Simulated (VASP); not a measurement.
# Al (P6/mmm) in VASP: further runs, part 2 of 2

VASP 6.6.1. The steps go on from the part before.

## 4. Single point, BLYP (volume scaled by 1.04)

INCAR reads:

```
PREC = Accurate ; ENCUT = 520
EDIFF = 1E-6 ; ISMEAR = -1
SIGMA = 0.1 ; LREAL = False
LASPH = True ; NELM = 60
ALGO = Normal ; ISIF = 2
LWAVE = False ; LCHARG = False
GGA = B5 ; ALDAX = 1.0
AGGAX = 1.0 ; AGGAC = 1.0
ALDAC = 0.0 ; NBANDS = 12
```

KPOINTS reads:

```
Automatic mesh
0
Gamma
  9 9 12
```

POSCAR reads:

```
Al
1.0
    4.7365977671      0.0000000000      0.0000000000
   -2.3682988836      4.1020139938      0.0000000000
    0.0000000000      0.0000000000      2.9698221541
Al
3
Direct
    0.0000000000      1.0000000000      0.0000000000
    0.3333333333      0.6666666667      0.5000000000
    0.6666666667      0.3333333333      0.5000000000
```

Potentials or basis: VASP PAW PBE potentials, release 64 (Al).

Started as:

```bash
$ cat potpaw_PBE.64/Al/POTCAR > POTCAR
$ mpirun -np 1 vasp_std > vasp.out
```

OUTCAR:

```text
PREC = Accurate
   ENCUT = 520
   EDIFF = 1E-6
   ISMEAR = -1
   LREAL = False
   LASPH = True
   NELM = 60
   ISIF = 2
   GGA = B5

 ion  position               nearest neighbor table
   1  0.000  0.000  0.000-   2 3.11   3 3.11   2 3.11   3 3.11   3 3.11   3 3.11   2 3.11   2 3.11
                             3 3.11   3 3.11   2 3.11   2 3.11
   2  0.333  0.667  0.500-   3 2.73   3 2.73   3 2.73   1 3.11   1 3.11   1 3.11   1 3.11   1 3.11
                             1 3.11
   3  0.667  0.333  0.500-   2 2.73   2 2.73   2 2.73   1 3.11   1 3.11   1 3.11   1 3.11   1 3.11
                             1 3.11

[... 552 lines left out ...]

 [... further k-points ...]
[... 5 lines left out ...]
  --------------------------------------------------------------------------------------
  -------------------------------------------------------------------------------------
  Total       -0.5085382     -0.5085382     -0.7482993      0.0000000      0.0000000     -0.0000000
  in kB      -14.1201753    -14.1201753    -20.7774312      0.0000000      0.0000000     -0.0000000
  external PRESSURE =     -16.3392606 kB  Pullay stress =       0.0000000 kB

 VOLUME and BASIS-vectors are now :
 -----------------------------------------------------------------------------
  energy-cutoff  :      520.00
  volume of cell :       57.70
      direct lattice vectors                 reciprocal lattice vectors
     4.736597767  0.000000000  0.000000000     0.211122001  0.121891344  0.000000000
    -2.368298884  4.102013994  0.000000000     0.000000000  0.243782689  0.000000000
     0.000000000  0.000000000  2.969822154     0.000000000  0.000000000  0.336720500

 POSITION                                       TOTAL-FORCE (eV/Angst)
 -----------------------------------------------------------------------------------
      0.00000      0.00000      0.00000         0.000000      0.000000     -0.000000
     -0.00000      2.73468      1.48491        -0.000000      0.000000      0.000000
      2.36830      1.36734      1.48491         0.000000      0.000000     -0.000000
 -----------------------------------------------------------------------------------
    total drift:                                0.000000     -0.000000     -0.000000

  FREE ENERGIE OF THE ION-ELECTRON SYSTEM (eV)
  ---------------------------------------------------
  free  energy   TOTEN  =        -7.8587513046 eV

  energy  without entropy=       -7.8113249807  energy(sigma->0) =       -7.83503814
```

Run time: 40 s. Hardware: 1 thread of Intel Xeon 6975P-C, shared host; peak memory 0.19 GiB.

What came out:

```
Free energy : -7.8588 eV
Pressure    : -1.6 GPa
```

Caveat: the PAW data sets were made with another functional, which shifts forces and pressure a little.

## 5. Single point, BLYP (volume scaled by 1.08)

INCAR reads:

```
PREC     = Accurate       # precision mode
ENCUT    = 520            # plane-wave cutoff, eV
EDIFF    = 1E-7           # SCF threshold, eV
ISMEAR   = -1             # smearing method
SIGMA    = 0.1            # smearing width, eV
LREAL    = F              # projectors in reciprocal space
LASPH    = T              # aspherical terms in the spheres
NELM     = 100            # most SCF steps
ALGO     = Normal         # electronic algorithm
ISIF     = 2              # what is computed and relaxed
LWAVE    = F              # write WAVECAR
LCHARG   = F              # write CHGCAR
GGA      = B5             # functional
ALDAX    = 1.0          
AGGAX    = 1.0          
AGGAC    = 1.0          
ALDAC    = 0.0          
NBANDS   = 12             # bands
```

KPOINTS reads:

```
regular mesh
0
Gamma
  9 9 12
```

POSCAR reads:

```
Al
1.0
    4.7965610665      0.0000000000      0.0000000000
   -2.3982805333      4.1539437344      0.0000000000
    0.0000000000      0.0000000000      3.0074188309
Al
3
Direct
    0.0000000000      1.0000000000      0.0000000000
    0.3333333333      0.6666666667      0.5000000000
    0.6666666667      0.3333333333      0.5000000000
```

Started as:

```bash
$ cat potpaw_PBE.64/Al/POTCAR > POTCAR
$ mpirun -np 1 vasp_std > vasp.out
```

It took 33 s on 1 thread of Intel Xeon 6975P-C, shared host; peak memory 0.2 GiB.

It converged, with:

| Quantity | Value |
| --- | --- |
| Free energy | -7.8264 eV |
| Pressure | -3.0 GPa |

Stress tensor (GPa, compression positive):
```
-2.86  0.00  0.00
 0.00 -2.86  0.00
 0.00  0.00 -3.25
```

Levels at points of the mesh, in eV from the Fermi level:
| k point | band 1 | band 2 | band 3 | band 4 | band 5 | band 6 | band 7 | band 8 |
| --- | --- | --- | --- | --- | --- | --- | --- | --- |
| (0.00, 0.00, 0.00) | -9.77 | -1.53 | -1.49 | -1.49 | -1.39 | -1.34 | -1.34 | 5.22 |
| (0.00, 0.00, 0.50) | -6.16 | -5.29 | 1.15 | 1.15 | 1.94 | 2.02 | 2.45 | 2.45 |

Caveat: the PAW data sets were made with another functional, which shifts forces and pressure a little.

## 6. Overview

| cell | gap on the mesh (eV) | pressure (GPa) |
| --- | --- | --- |
| a = 4.612, b = 4.612, c = 2.892 Å, angles 90.0, 90.0, 120.0°, 3 atoms | none | 2.3 |
| a = 4.675, b = 4.675, c = 2.931 Å, angles 90.0, 90.0, 120.0°, 3 atoms | none | 0.1 |
| a = 4.737, b = 4.737, c = 2.970 Å, angles 90.0, 90.0, 120.0°, 3 atoms | none | -1.6 |
| a = 4.797, b = 4.797, c = 3.007 Å, angles 90.0, 90.0, 120.0°, 3 atoms | none | -3.0 |

Alike in all rows: task single point; level BLYP; potentials or basis VASP PAW PBE potentials, release 64 (Al); no spin polarisation; k mesh 9 × 9 × 12; cutoff (eV) 520; smearing fermi-dirac 0.1 eV.

Caveats: the PAW data sets were made with another functional, which shifts forces and pressure a little.

Absolute energies hang on the potentials; compare differences alone.
